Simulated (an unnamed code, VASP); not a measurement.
# TiC in VASP and in the unnamed code

```
Ti C
1.0
     0.00000    2.16418    2.16418
     2.16418    0.00000    2.16418
     2.16418    2.16418    0.00000
Ti C
1 1
Direct
  0.00000 0.00000 0.00000
  0.50000 0.50000 0.50000
```

Alike in both runs: functional r2SCAN; k mesh 14 × 14 × 14; occupations gaussian, width 0.1 eV; no spin polarisation.

The unnamed code relaxed the structure, and its values are those at the end. VASP's run is a single point on that final structure, the one shown.

```csv
,VASP,unnamed code
version,VASP 6.6.1,unnamed code
potentials or method,"VASP PAW PBE potentials, release 64 (Ti_sv, C)","scalar-relativistic, plane waves, PAW"
plane-wave cutoff (eV),520,500
valence electrons in the cell,16,16
```

```tsv
	VASP	unnamed code	unnamed code less VASP
gap on the k mesh at the Fermi level (eV)	none	none	-
pressure (GPa)	0.8	0.0	-0.84
```

VASP's potentials were made for PBE, not for r2SCAN. A gap of «none» marks a metal or a gap that the smearing closes.

Cost of the runs:

- unnamed code: 3.2 s of wall time on 4 threads of an Arm Neoverse V2, started by `dft run input.yaml --threads 4 --pin off --max-ram 10240MiB --backend cpu --events-out ev --progress --plain --runs-dir out`.

Each run was timed once on a host shared with other jobs, which can slow it. The unnamed code's time covers its whole relaxation, of 4 steps. The unnamed code was a development build. These times show the scale of the cost.
